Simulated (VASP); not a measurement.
# Mn (Fd-3m) in VASP: single point with LDA

Aim: the single point of Mn with LDA.

All numbers are computed with VASP 6.6.1; they aren't measurements. Logs are shortened: lines on timing, memory, paths and dates and some standing lists are left out, and cuts for length are marked.

## (1) The cell of the first run

Symmetry: Fd-3m, No. 227, cubic system. Conventional cell: a = 4.830 Å, b = 4.830 Å, c = 4.830 Å, α = 90.00°, β = 90.00°, γ = 90.00°. Within 2.8 Å of Mn (site symmetry -43m) lie 4 Mn at 2.09 Å.

## (2) Single point, LDA

File INCAR:

```
SYSTEM = Mn
PREC     = Accurate       ! precision mode
ENCUT    = 520            ! plane-wave cutoff, eV
EDIFF    = 1E-6           ! SCF threshold, eV
ISMEAR   = -1             ! smearing method
SIGMA    = 0.13605693000000002 ! smearing width, eV
LREAL    = .False.        ! projectors in reciprocal space
LASPH    = .True.         ! aspherical terms in the spheres
NELM     = 80             ! most SCF steps
ALGO     = Normal         ! electronic algorithm
ISIF     = 2              ! what is computed and relaxed
LWAVE    = .False.        ! write WAVECAR
LCHARG   = .False.        ! write CHGCAR
GGA      = CA             ! functional
NBANDS   = 20             ! bands
```

File KPOINTS:

```
Automatic mesh
0
Gamma
  10 10 10
  0 0 0
```

File POSCAR:

```
Mn
1.0
    0.0000000000      2.4150672466      2.4150672466
    2.4150672466      0.0000000000      2.4150672466
    2.4150672466      2.4150672466      0.0000000000
Mn
2
Direct
    0.0000000000      0.0000000000      0.0000000000
    0.2500000000      0.2500000000      0.2500000000
```

Potentials or basis: VASP PAW LDA potentials, release 64 (Mn_pv).

Started as:

```console
> cat potpaw_LDA.64/Mn_pv/POTCAR > POTCAR
> mpirun -np 1 vasp_std > vasp.out
```

OUTCAR:

```text
SYSTEM = Mn
   PREC = Accurate
   ENCUT = 520
   EDIFF = 1E-6
   ISMEAR = -1
   LREAL = .False.
   LASPH = .True.
   NELM = 80
   ISIF = 2
   GGA = CA

 ion  position               nearest neighbor table
   1  0.000  0.000  0.000-   2 2.09   2 2.09   2 2.09   2 2.09
   2  0.250  0.250  0.250-   1 2.09   1 2.09   1 2.09   1 2.09

  LATTYP: Found a face centered cubic cell.
 ALAT       =     4.8301344932

  Lattice vectors:

 A1 = (   0.0000000000,   2.4150672466,   2.4150672466)
 A2 = (   2.4150672466,   0.0000000000,   2.4150672466)
 A3 = (   2.4150672466,   2.4150672466,   0.0000000000)

Analysis of symmetry for initial positions (statically):
=====================================================================
 Subroutine PRICEL returns:
 Original cell was already a primitive cell.

 Routine SETGRP: Setting up the symmetry group for a
 face centered cubic supercell.

 Subroutine GETGRP returns: Found 48 space group operations
 (whereof 24 operations were pure point group operations)
 out of a pool of 48 trial point group operations.

The static configuration has the point symmetry T_d .
 The point group associated with its full space group is O_h .

Analysis of symmetry for dynamics (positions and initial velocities):
=====================================================================
 Subroutine PRICEL returns:
 Original cell was already a primitive cell.

 Routine SETGRP: Setting up the symmetry group for a
 face centered cubic supercell.

 Subroutine GETGRP returns: Found 48 space group operations
 (whereof 24 operations were pure point group operations)
 out of a pool of 48 trial point group operations.

The dynamic configuration has the point symmetry T_d .
 The point group associated with its full space group is O_h .

 Subroutine INISYM returns: Found 48 space group operations
 (whereof 24 operations are pure point group operations),
 and found     1 'primitive' translations

----------------------------------------------------------------------------------------

                                     Primitive cell

  volume of cell :      28.1720

  direct lattice vectors                    reciprocal lattice vectors
     0.000000000  2.415067247  2.415067247    -0.207033573  0.207033573  0.207033573
     2.415067247  0.000000000  2.415067247     0.207033573 -0.207033573  0.207033573
     2.415067247  2.415067247  0.000000000     0.207033573  0.207033573 -0.207033573

  length of vectors
     3.415420854  3.415420854  3.415420854     0.358592667  0.358592667  0.358592667

  position of ions in fractional coordinates (direct lattice)
     0.000000000  0.000000000  0.000000000
     0.250000000  0.250000000  0.250000000

  ion indices of the primitive-cell ions
   primitive index   ion index
                 1           1
                 2           2

----------------------------------------------------------------------------------------

 KPOINTS: Automatic mesh

Automatic generation of k-mesh.
 Grid dimensions read from file:
 generate k-points for:   10   10   10

 Generating k-lattice:

  Cartesian coordinates                     Fractional coordinates (reciprocal lattice)
    -0.020703357  0.020703357  0.020703357     0.100000000  0.000000000  0.000000000
     0.020703357 -0.020703357  0.020703357     0.000000000  0.100000000  0.000000000
     0.020703357  0.020703357 -0.020703357     0.000000000  0.000000000  0.100000000

  Length of vectors
     0.035859267  0.035859267  0.035859267

  Shift w.r.t. Gamma in fractional coordinates (k-lattice)
     0.000000000  0.000000000  0.000000000

 Subroutine IBZKPT returns following result:
 ===========================================

 Found     47 irreducible k-points:

 Following reciprocal coordinates:
            Coordinates               Weight
  0.000000  0.000000  0.000000      1.000000
  0.100000  0.000000  0.000000      8.000000
  0.200000  0.000000  0.000000      8.000000
  0.300000  0.000000  0.000000      8.000000
  0.400000  0.000000  0.000000      8.000000
  0.500000  0.000000  0.000000      4.000000
[... 16 lines left out ...]
  0.300000  0.300000  0.000000      6.000000
  0.400000  0.300000  0.000000     24.000000
 [... further k-points ...]
   k-points           NKPTS =     47   k-points in BZ     NKDIM =     47   number of bands    NBANDS=     20
   number of dos      NEDOS =    301   number of ions     NIONS =      2
   total plane-waves  NPLWV =  21952
   dimension x,y,z NGX =    28 NGY =   28 NGZ =   28
   dimension x,y,z NGXF=    56 NGYF=   56 NGZF=   56
   ions per type =               2
   NGX,Y,Z   is equivalent  to a cutoff of  13.63, 13.63, 13.63 a.u.
   NGXF,Y,Z  is equivalent  to a cutoff of  27.26, 27.26, 27.26 a.u.
 SYSTEM =  Mn
   PREC   = accura    normal or accurate (medium, high low for compatibility)
   ISTART =      0    job   : 0-new  1-cont  2-samecut
   ICHARG =      2    charge: 1-file 2-atom 10-const
   ISPIN  =      1    spin polarized calculation?
   LNONCOLLINEAR =      F non collinear calculations
   LSORBIT =      F    spin-orbit coupling
   LASPH  =      T    aspherical Exc in radial PAW
   ENCUT  =  520.0 eV  38.22 Ry    6.18 a.u.   6.35  6.35  6.35*2*pi/ulx,y,z
   NELM   =     80;   NELMIN=  2; NELMDL= -5     # of ELM steps
   EDIFF  = 0.1E-05   stopping-criterion for ELM
   LREAL  =      F    real-space projection
   EDIFFG = 0.1E-04   stopping-criterion for IOM
   NSW    =      0    number of steps for IOM
   IBRION =     -1    ionic relax: 0-MD 1-quasi-New 2-CG
   NFREE  =      0    steps in history (QN), initial steepest desc. (CG)
   ISIF   =      2    stress and relaxation
   ISYM   =      2    0-nonsym 1-usesym 2-fastsym
   POTIM  = 0.5000    time-step for ionic-motion
   TEBEG  =    0.0;   TEEND  =   0.0 temperature during run
   PSTRESS=    0.0 pullay stress
   NELECT =      26.0000    total number of electrons
   NUPDOWN=      -1.0000    fix difference up-down
   EMIN   =  10.00;   EMAX   =-10.00  energy-range for DOS
   EFERMI =   0.00;   METHOD = LEGACY
   ISMEAR =    -1;   SIGMA  =   0.14  broadening in eV -4-tet -1-fermi 0-gaus
   EFERMI_NEDOS =   21; number of points for ismear=-14 and -15
   IALGO  =     38    algorithm
   IMIX   =      4    mixing-type and parameters
     AMIX     =   0.40;   BMIX     =  1.00
     AMIX_MAG =   1.60;   BMIX_MAG =  1.00
  volume/ion in A,a.u.               =      14.09        95.06
  Fermi-wavevector in a.u.,A,eV,Ry     =   1.593896  3.012027 34.565673  2.540505
  Thomas-Fermi vector in A             =   2.692055
   LORBIT       =      0    0 simple, 1 ext, 2 COOP (PROOUT), +10 PAW based schemes
   GGA     = CA    functional components
   LHFCALC =     F    Hartree Fock is set to
   AEXX    =    0.0000 exact exchange contribution
   IVDW    =     0    specifies the selected vdW correction
   LEPSILON=     F    determine dielectric tensor
   LRPA    =     F    only Hartree local field effects (RPA)
 non-spin polarized calculation
  energy-cutoff  :      520.00
  volume of cell :       28.17
 maximum number of plane-waves:       769
 NGX is ok and might be reduce to    28
   NGX = 13   NGY = 13   NGZ = 13

 number of electron      26.0000025 magnetization

 Free energy of the ion-electron system (eV)
  ---------------------------------------------------
  ext. energy  EPLUGINS =         0.00000000
  ---------------------------------------------------
  free energy    TOTEN  =       -17.41093822 eV

  energy without entropy =      -17.27536842  energy(sigma->0) =      -17.34315332

 E-fermi :   6.6631     XC(G=0): -12.4175

 val. band max:        6.6581457315   @ k =   0.5000   0.5000   0.0000
 cond. band min:       6.6880262015   @ k =  -0.1000   0.1000   0.0000
 fundamental gap:      0.0298804700
 Fermi energy:         6.6631201578

 k-point     1 :       0.0000    0.0000    0.0000
  band No.  band energies     occupation
      1     -40.9291      2.00000
      2     -40.9291      2.00000
      3     -40.9291      2.00000
      4     -40.0405      2.00000
      5     -40.0404      2.00000
      6     -40.0404      2.00000
[... 12 lines left out ...]
     19      21.8927      0.00000
     20      21.8927      0.00000

 k-point     2 :       0.1000    0.0000    0.0000
  band No.  band energies     occupation
      1     -40.9404      2.00000
      2     -40.9404      2.00000
      3     -40.9295      2.00000
      4     -40.0424      2.00000
      5     -40.0289      2.00000
      6     -40.0289      2.00000
[... 12 lines left out ...]
     19      20.9878      0.00000
     20      20.9878      0.00000

 k-point     3 :       0.2000    0.0000    0.0000
  band No.  band energies     occupation
      1     -40.9691      2.00000
      2     -40.9691      2.00000
      3     -40.9312      2.00000
      4     -40.0468      2.00000
      5     -39.9999      2.00000
      6     -39.9999      2.00000
[... 12 lines left out ...]
     19      20.0508      0.00000
     20      20.0508      0.00000

 k-point     4 :       0.3000    0.0000    0.0000
  band No.  band energies     occupation
      1     -41.0022      2.00000
      2     -41.0022      2.00000
      3     -40.9344      2.00000
      4     -40.0511      2.00000
      5     -39.9664      2.00000
      6     -39.9664      2.00000
[... 12 lines left out ...]
     19      19.2871      0.00000
     20      19.2871      0.00000

 k-point     5 :       0.4000    0.0000    0.0000
  band No.  band energies     occupation
      1     -41.0275      2.00000
      2     -41.0275      2.00000
      3     -40.9378      2.00000
      4     -40.0535      2.00000
      5     -39.9407      2.00000
      6     -39.9407      2.00000
[... 12 lines left out ...]
     19      18.7614      0.00000
     20      18.7614      0.00000

 k-point     6 :       0.5000    0.0000    0.0000
  band No.  band energies     occupation
      1     -41.0368      2.00000
      2     -41.0368      2.00000
      3     -40.9393      2.00000
      4     -40.0543      2.00000
      5     -39.9312      2.00000
      6     -39.9312      2.00000
[... 12 lines left out ...]
     19      18.5699      0.00000
     20      18.5699      0.00000

 k-point     7 :       0.1000    0.1000    0.0000
  band No.  band energies     occupation
      1     -40.9541      2.00000
      2     -40.9541      2.00000
      3     -40.9083      2.00000
      4     -40.0642      2.00000
      5     -40.0152      2.00000
      6     -40.0152      2.00000
[... 12 lines left out ...]
     19      19.6527      0.00000
     20      20.3947      0.00000
[... 277 lines left out ...]
 k-point    20 :      -0.4000    0.2000    0.0000
  band No.  band energies     occupation
      1     -41.1376      2.00000
      2     -41.0645      2.00000
      3     -40.7748      2.00000
      4     -40.2091      2.00000
      5     -39.9034      2.00000
      6     -39.8429      2.00000
[... 12 lines left out ...]
     19      14.4700      0.00000
     20      16.7216      0.00000

 k-point    21 :      -0.3000    0.2000    0.0000
  band No.  band energies     occupation
      1     -41.1226      2.00000
      2     -41.0370      2.00000
      3     -40.8074      2.00000
      4     -40.1750      2.00000
      5     -39.9310      2.00000
      6     -39.8566      2.00000
[... 12 lines left out ...]
     19      14.3035      0.00000
     20      18.0214      0.00000

 k-point    22 :      -0.2000    0.2000    0.0000
  band No.  band energies     occupation
      1     -41.0818      2.00000
      2     -41.0035      2.00000
      3     -40.8538      2.00000
      4     -40.1270      2.00000
      5     -39.9648      2.00000
      6     -39.8938      2.00000
[... 12 lines left out ...]
     19      14.6966      0.00000
     20      19.6663      0.00000

 k-point    23 :       0.3000    0.3000    0.0000
  band No.  band energies     occupation
      1     -41.0803      2.00000
      2     -41.0803      2.00000
      3     -40.7539      2.00000
      4     -40.2358      2.00000
      5     -39.8884      2.00000
      6     -39.8884      2.00000
[... 12 lines left out ...]
     19      15.1435      0.00000
     20      15.8215      0.00000

 k-point    24 :       0.4000    0.3000    0.0000
  band No.  band energies     occupation
      1     -41.1132      2.00000
      2     -41.1041      2.00000
      3     -40.7014      2.00000
      4     -40.2905      2.00000
      5     -39.8644      2.00000
      6     -39.8575      2.00000
[... 12 lines left out ...]
     19      14.3207      0.00000
     20      14.4365      0.00000

 [... further k-points ...]
[... 5 lines left out ...]
  --------------------------------------------------------------------------------------
  -------------------------------------------------------------------------------------
  Total        0.2129976      0.2129976      0.2129976     -0.0000000     -0.0000000      0.0000000
  in kB       12.1134418     12.1134418     12.1134418     -0.0000000     -0.0000000      0.0000000
  external PRESSURE =      12.1134418 kB  Pullay stress =       0.0000000 kB

 VOLUME and BASIS-vectors are now :
 -----------------------------------------------------------------------------
  energy-cutoff  :      520.00
  volume of cell :       28.17
      direct lattice vectors                 reciprocal lattice vectors
     0.000000000  2.415067247  2.415067247    -0.207033573  0.207033573  0.207033573
     2.415067247  0.000000000  2.415067247     0.207033573 -0.207033573  0.207033573
     2.415067247  2.415067247  0.000000000     0.207033573  0.207033573 -0.207033573

 POSITION                                       TOTAL-FORCE (eV/Angst)
 -----------------------------------------------------------------------------------
      0.00000      0.00000      0.00000        -0.000000     -0.000000     -0.000000
      1.20753      1.20753      1.20753         0.000000      0.000000      0.000000
 -----------------------------------------------------------------------------------
    total drift:                                0.000000      0.000000      0.000000

  FREE ENERGIE OF THE ION-ELECTRON SYSTEM (eV)
  ---------------------------------------------------
  free  energy   TOTEN  =       -17.4109382186 eV

  energy  without entropy=      -17.2753684226  energy(sigma->0) =      -17.34315332
```

Run time: 70 s. Hardware: 1 thread of Intel Xeon 8259CL, shared host; peak memory 0.15 GiB.

Results:

- Free energy: -17.4109 eV
- Pressure: 1.2 GPa
- Band gap on the k mesh: zero (band 13 reaches 7.10 eV, above the bottom of band 14 at 6.39 eV)

Caveat: the run has no spin polarisation.
